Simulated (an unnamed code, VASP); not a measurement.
Mg: VASP beside the unnamed code

File POSCAR:

```
Mg
1.0
    3.1768261656      0.0000000000      0.0000000000
   -1.5884130828      2.7512121628      0.0000000000
    0.0000000000      0.0000000000     10.3188620100
Mg
4
Direct
    0.6666666667      0.3333333333      0.7500000000
    0.0000000000      0.0000000000      0.5000000000
    0.3333333333      0.6666666667      0.2500000000
    0.0000000000      0.0000000000      0.0000000000
```

The input INCAR.step1:

```
PREC = Accurate ; ENCUT = 520
EDIFF = 1E-5 ; ISMEAR = -1
SIGMA = 0.05 ; LREAL = False
LASPH = True ; NELM = 80
ALGO = Normal ; ISIF = 2
LWAVE = True ; LCHARG = False
NBANDS = 12 ; GGA = PE
```

Contents of INCAR.step2:

```
PREC = Accurate ; ENCUT = 520
EDIFF = 1E-7 ; ISMEAR = -1
SIGMA = 0.05 ; LREAL = False
LASPH = True ; NELM = 80
ALGO = Normal ; ISIF = 2
LWAVE = False ; LCHARG = False
METAGGA = R2SCAN ; LHFCALC = True
AEXX = 0.25 ; LMIXTAU = True
PRECFOCK = Normal ; NBANDS = 12
ISTART = 1
```

The input KPOINTS:

```
regular mesh
0
Gamma
  6 6 2
```

The input input.yaml:

```yaml
crystal:
  lattice:
    - [3.1768261656, 0.0, 0.0]
    - [-1.5884130828, 2.7512121628, 0.0]
    - [0.0, 0.0, 10.31886201]
  atoms:
    - { symbol: Mg, position: [0.6666666667, 0.3333333333, 0.75] }
    - { symbol: Mg, position: [0.0, 0.0, 0.5] }
    - { symbol: Mg, position: [0.3333333333, 0.6666666667, 0.25] }
    - { symbol: Mg, position: [0.0, 0.0, 0.0] }
hamiltonian:
  xc: r2scan0
  pseudopotentials: { kind: paw }
kpoints:
  mp_grid: { grid: [6, 6, 2] }
scf:
  occupations: { method: fermi_dirac, width: 0.05 }
  n_extra_bands: 10
output:
  forces: true
  stress: true
  eigenvalues: true
  dos: { projected: true, de: 0.05 }
```

Alike in both runs: functional r2SCAN0; k mesh 6 × 6 × 2; occupations fermi-dirac, width 0.05 eV; no spin polarisation.

|  | VASP | unnamed code |
| --- | --- | --- |
| version | VASP 6.6.1 | unnamed code |
| potentials or method | VASP PAW PBE potentials, release 64 (Mg) | unnamed-code PAW |
| plane-wave cutoff (eV) | 520 | 500 |
| valence electrons in the cell | 8 | 40 |
| task | single point | projected density of states |

VASP gave:

- gap on the k mesh at the Fermi level (eV): none
- pressure (GPa): 0.0
- traceless stress, the component that is largest in VASP (GPa): 1.08

Task: Estimate the unnamed code's values.

Result: gap on the k mesh at the Fermi level (eV): none; pressure (GPa): 0.3; traceless stress, the component that is largest in VASP (GPa): 1.10.

VASP's potentials were made for PBE, not for r2SCAN0. A gap of «none» marks a metal or a gap that the smearing closes. The functional is the same, so the differences come from potentials, cutoffs and numerics. VASP's potentials hold 8 valence electrons a cell and the unnamed code's 40, so a difference there can come from the potentials and not from the codes.

The k mesh is coarse, so the values compare programs but aren't converged.

Run times:

- unnamed code: 31 s of wall time on 2 threads of an AMD EPYC 7R43 (Zen 3), started by `dft run input.yaml --threads 2 --pin off --max-ram 5632MiB --backend cpu --events-out ev --progress --plain --runs-dir out`.

Each run was timed once on a host shared with other jobs, which can slow it. A run may also have computed things that aren't shown. The unnamed code was a development build. These times show the scale of the cost.
